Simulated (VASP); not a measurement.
## SrO: single point with LDA

SrO:

```
Sr O
1.0
     4.18947    0.00000    0.00000
    -2.09473    3.62819    0.00000
     0.00000    0.00000    5.04976
Sr O
2 2
Direct
  0.33333 0.66667 0.25000
  0.66667 0.33333 0.75000
  0.66667 0.33333 0.25000
  0.33333 0.66667 0.75000
```

```
Program             : VASP 6.6.1
Task                : single point
Functional          : LDA
Potentials or basis : VASP PAW LDA potentials, release 64 (Sr_sv, O)
Cutoff              : 520 eV
k mesh              : 6 × 6 × 4
Occupations         : fermi-dirac, width 0.02 eV
Spin                : no spin polarisation
```

```json
{"Pressure": "0.7 GPa", "Band gap on the k mesh": "2.62 eV"}
```

Levels at points of the mesh, in eV from the valence-band top:
```tsv
k point	band 14	band 15	band 16	band 17	band 18	band 19
(0.00, 0.00, 0.00)	-0.95	-0.22	0.00	2.62	6.12	6.12
(0.50, 0.00, 0.00)	-0.32	-0.31	-0.29	4.23	4.75	4.98
(0.00, 0.00, 0.50)	-1.21	-1.21	-1.21	4.35	4.35	8.05
(0.50, 0.00, 0.50)	-1.00	-0.44	-0.44	4.90	4.90	7.52
```

Run time: 15 s on 1 thread of Intel(R) Xeon(R) 6975P-C (Granite Rapids), on a shared host, peak memory 0.17 GiB.
